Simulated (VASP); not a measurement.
# BaVO4 (I4_1/amd) in VASP: single point with PBEsol

Aim: the single point of BaVO4 with PBEsol.

Program: VASP 6.6.1. These are calculated values, not measurements. Logs are shortened: lines on timing, memory, paths and dates and some standing lists are left out, and cuts for length are marked.

**1. The cell of the first run**

Symmetry: I4_1/amd, No. 141, tetragonal system. Conventional cell: a = 7.606 Å, b = 7.606 Å, c = 6.678 Å, α = 90.00°, β = 90.00°, γ = 90.00°. Within 3.3 Å of Ba (site symmetry -4m2) lie 8 O at 2.51 to 2.60 Å. V (site symmetry -4m2) has 4 O at 1.76 Å within 2.3 Å. Within 2.3 Å of O (site symmetry m) lie 1 V at 1.76 Å.

**2. Single point, PBEsol**

Contents of INCAR:

```
  PREC = Accurate
  ENCUT = 520
  EDIFF = 1E-6
  ISMEAR = -1
  SIGMA = 0.1
  LREAL = False
  LASPH = True
  NELM = 100
  ALGO = Normal
  ISIF = 2
  LWAVE = False
  LCHARG = False
  GGA = PS
  NBANDS = 59
```

Contents of KPOINTS:

```
Automatic mesh
0
Gamma
  7 7 7
```

Contents of POSCAR:

```
BaVO4
1.0
   -3.8030027500      3.8030027500      3.3388566300
    3.8030027500     -3.8030027500      3.3388566300
    3.8030027500      3.8030027500     -3.3388566300
Ba V O
2 2 8
Direct
    0.8750000000      0.1250000000      0.7500000000
    0.1250000000      0.8750000000      0.2500000000
    0.6250000000      0.3750000000      0.2500000000
    0.3750000000      0.6250000000      0.7500000000
    0.6346000000      0.2067000000      0.4279000000
    0.2067000000      0.2788000000      0.5721000000
    0.2788000000      0.2067000000      0.0721000000
    0.2067000000      0.6346000000      0.9279000000
    0.3654000000      0.7933000000      0.5721000000
    0.7933000000      0.3654000000      0.0721000000
    0.7212000000      0.7933000000      0.9279000000
    0.7933000000      0.7212000000      0.4279000000
```

Potentials or basis: VASP PAW PBE potentials, release 64 (Ba_sv, V_sv, O).

The run is started by

```
$ cat potpaw_PBE.64/Ba_sv/POTCAR potpaw_PBE.64/V_sv/POTCAR potpaw_PBE.64/O/POTCAR > POTCAR
$ mpirun -np 1 vasp_std > vasp.out
```

OUTCAR:

```text
PREC = Accurate
   ENCUT = 520
   EDIFF = 1E-6
   ISMEAR = -1
   LREAL = False
   LASPH = True
   NELM = 100
   ISIF = 2
   GGA = PS

 ion  position               nearest neighbor table
   1  0.875  0.125  0.750-   5 2.51   7 2.51  10 2.51  12 2.51   6 2.60  11 2.60   8 2.60   9 2.60
                             4 3.34   4 3.34   2 4.15   2 4.15   2 4.15   2 4.15
   2  0.125  0.875  0.250-   6 2.51   8 2.51   9 2.51  11 2.51   7 2.60   5 2.60  12 2.60  10 2.60
                             3 3.34   3 3.34   1 4.15   1 4.15   1 4.15   1 4.15
   3  0.625  0.375  0.250-   5 1.76   7 1.76  10 1.76  12 1.76   2 3.34   2 3.34
   4  0.375  0.625  0.750-   6 1.76   8 1.76   9 1.76  11 1.76   1 3.34   1 3.34
   5  0.635  0.207  0.428-   3 1.76   1 2.51   2 2.60
   6  0.207  0.279  0.572-   4 1.76   2 2.51   1 2.60
   7  0.279  0.207  0.072-   3 1.76   1 2.51   2 2.60
   8  0.207  0.635  0.928-   4 1.76   2 2.51   1 2.60
   9  0.365  0.793  0.572-   4 1.76   2 2.51   1 2.60
  10  0.793  0.365  0.072-   3 1.76   1 2.51   2 2.60
  11  0.721  0.793  0.928-   4 1.76   2 2.51   1 2.60
  12  0.793  0.721  0.428-   3 1.76   1 2.51   2 2.60

  LATTYP: Found a body centered tetragonal cell.
 ALAT       =     7.6060055000
 C/A-ratio  =     0.8779527256

  Lattice vectors:

 A1 = (  -3.8030027500,   3.8030027500,   3.3388566300)
 A2 = (   3.8030027500,  -3.8030027500,   3.3388566300)
 A3 = (   3.8030027500,   3.8030027500,  -3.3388566300)

Analysis of symmetry for initial positions (statically):
=====================================================================
 Subroutine PRICEL returns:
 Original cell was already a primitive cell.

 Routine SETGRP: Setting up the symmetry group for a
 body centered tetragonal supercell.

 Subroutine GETGRP returns: Found 16 space group operations
 (whereof  4 operations were pure point group operations)
 out of a pool of 16 trial point group operations.

The static configuration has the point symmetry C_2h.
 The point group associated with its full space group is D_4h.

Analysis of symmetry for dynamics (positions and initial velocities):
=====================================================================
 Subroutine PRICEL returns:
 Original cell was already a primitive cell.

 Routine SETGRP: Setting up the symmetry group for a
 body centered tetragonal supercell.

 Subroutine GETGRP returns: Found 16 space group operations
 (whereof  4 operations were pure point group operations)
 out of a pool of 16 trial point group operations.

The dynamic configuration has the point symmetry C_2h.
 The point group associated with its full space group is D_4h.
[... 132 lines left out ...]
   EMIN   =  10.00;   EMAX   =-10.00  energy-range for DOS
   EFERMI =   0.00;   METHOD = LEGACY
   ISMEAR =    -1;   SIGMA  =   0.10  broadening in eV -4-tet -1-fermi 0-gaus
   EFERMI_NEDOS =   21; number of points for ismear=-14 and -15
   IALGO  =     38    algorithm
   IMIX   =      4    mixing-type and parameters
     AMIX     =   0.40;   BMIX     =  1.00
     AMIX_MAG =   1.60;   BMIX_MAG =  1.00
  volume/ion in A,a.u.               =      16.10       108.62
  Fermi-wavevector in a.u.,A,eV,Ry     =   1.287697  2.433395 22.560694  1.658164
  Thomas-Fermi vector in A             =   2.419696
   LORBIT       =      0    0 simple, 1 ext, 2 COOP (PROOUT), +10 PAW based schemes
   GGA     = PS    functional components
   LHFCALC =     F    Hartree Fock is set to
   AEXX    =    0.0000 exact exchange contribution
   IVDW    =     0    specifies the selected vdW correction
   LEPSILON=     F    determine dielectric tensor
   LRPA    =     F    only Hartree local field effects (RPA)
 non-spin polarized calculation
  energy-cutoff  :      520.00
  volume of cell :      193.16
 maximum number of plane-waves:      5224
   NGX = 23   NGY = 23   NGZ = 23

 number of electron      93.9999970 magnetization

 Free energy of the ion-electron system (eV)
  ---------------------------------------------------
  ext. energy  EPLUGINS =         0.00000000
  ---------------------------------------------------
  free energy    TOTEN  =       -92.02308914 eV

  energy without entropy =      -91.70430029  energy(sigma->0) =      -91.86369472

 E-fermi :  -0.1621     XC(G=0):  -9.6194

 val. band max:       -0.1640612889   @ k =   0.0000   0.0000   0.0000
 cond. band min:      -0.1529004821   @ k =  -0.2857   0.4286   0.1429
 fundamental gap:      0.0111608068
 Fermi energy:        -0.1621146227

 k-point     1 :       0.0000    0.0000    0.0000
  band No.  band energies     occupation
      1     -63.3282      2.00000
      2     -63.3280      2.00000
      3     -37.4099      2.00000
      4     -37.4098      2.00000
      5     -37.3383      2.00000
      6     -37.3383      2.00000
[... 1477 lines left out ...]
     58       5.2229      0.00000
     59       7.8248      0.00000

 [... further k-points ...]

------------------------ aborting loop because EDIFF is reached ----------------------------------------

  FORCE on cell =-STRESS in cart. coord.  units (eV):
  Direction    XX          YY          ZZ          XY          YZ          ZX
  --------------------------------------------------------------------------------------
  -------------------------------------------------------------------------------------
  Total        2.9831300      2.9831300      4.5416003      0.0000000      0.0000000      0.0000000
  in kB       24.7441035     24.7441035     37.6711127      0.0000000      0.0000000      0.0000000
  external PRESSURE =      29.0531066 kB  Pullay stress =       0.0000000 kB

 VOLUME and BASIS-vectors are now :
 -----------------------------------------------------------------------------
  energy-cutoff  :      520.00
  volume of cell :      193.16
      direct lattice vectors                 reciprocal lattice vectors
    -3.803002750  3.803002750  3.338856630     0.000000000  0.131475056  0.149751863
     3.803002750 -3.803002750  3.338856630     0.131475056  0.000000000  0.149751863
     3.803002750  3.803002750 -3.338856630     0.131475056  0.131475056  0.000000000

 POSITION                                       TOTAL-FORCE (eV/Angst)
 -----------------------------------------------------------------------------------
      0.00000      5.70450      0.83471        -0.000000     -0.000000     -0.000000
      3.80300     -1.90150      2.50414        -0.000000     -0.000000     -0.000000
     -0.00000      1.90150      2.50414        -0.000000     -0.000000     -0.000000
      3.80300      1.90150      0.83471        -0.000000      0.000000     -0.000000
     -0.00000      3.25461      1.38028        -0.000000     -1.718145      1.674580
      2.44989      1.90150     -0.28914         1.718145      0.000000      1.674580
      0.00000      0.54839      1.38028        -0.000000      1.718145      1.674580
      5.15611      1.90150     -0.28914        -1.718145      0.000000      1.674580
      3.80300      0.54839      1.95857        -0.000000      1.718145     -1.674580
     -1.35311      1.90150      3.62800         1.718145      0.000000     -1.674580
      3.80300      3.25461      1.95857        -0.000000     -1.718145     -1.674580
      1.35311      1.90150      3.62800        -1.718145      0.000000     -1.674580
 -----------------------------------------------------------------------------------
    total drift:                                0.000000      0.000000     -0.000000

  FREE ENERGIE OF THE ION-ELECTRON SYSTEM (eV)
  ---------------------------------------------------
  free  energy   TOTEN  =       -92.0230891422 eV

  energy  without entropy=      -91.7043002922  energy(sigma->0) =      -91.86369472
```

stdout:

```text
POSCAR found type information on POSCAR BaV O
 POSCAR found :  3 types and      12 ions
 scaLAPACK will be used
 -----------------------------------------------------------------------------
|                                                                             |
|                                                                             |
|     You enforced a specific xc type in the INCAR file but a different       |
|     I HOPE YOU KNOW WHAT YOU ARE DOING!                                     |
|                                                                             |
 -----------------------------------------------------------------------------

 LDA part: xc-table for (Slater+PW92), standard interpolation
 POSCAR, INCAR and KPOINTS ok, starting setup
 FFT: planning ... GRIDC
 FFT: planning ... GRID_SOFT
 FFT: planning ... GRID
 WAVECAR not read
 entering main loop
```

Wall time 4.9 min (1 thread of Intel Xeon Platinum 8559C (Emerald Rapids), shared host); peak memory 0.56 GiB.

Results:

| Item | Value |
| --- | --- |
| Free energy | -92.0231 eV |
| Pressure | 2.9 GPa |
| Largest force | 2.399 eV/Å |
| Band gap on the k mesh | zero (band 47 reaches 0.01 eV, above the bottom of band 48 at -0.38 eV) |

Forces on the atoms (eV/Å):
```
Ba   0.000  0.000  0.000
Ba   0.000  0.000  0.000
V    0.000  0.000  0.000
V    0.000  0.000  0.000
O    0.000 -1.718  1.675
O    1.718  0.000  1.675
O    0.000  1.718  1.675
O   -1.718  0.000  1.675
O    0.000  1.718 -1.675
O    1.718  0.000 -1.675
O    0.000 -1.718 -1.675
O   -1.718  0.000 -1.675
```

Caveat: the PAW data sets were made with another functional, which shifts forces and pressure a little; spin-orbit coupling is left out, which moves the levels of the heavy elements; the run has no spin polarisation; semilocal functionals often make such compounds metallic where correlation or magnetic order opens a gap, which also shifts bond lengths. With open d or f shells a metallic result of PBEsol can be an artefact of self-interaction; +U or a hybrid may open a gap.
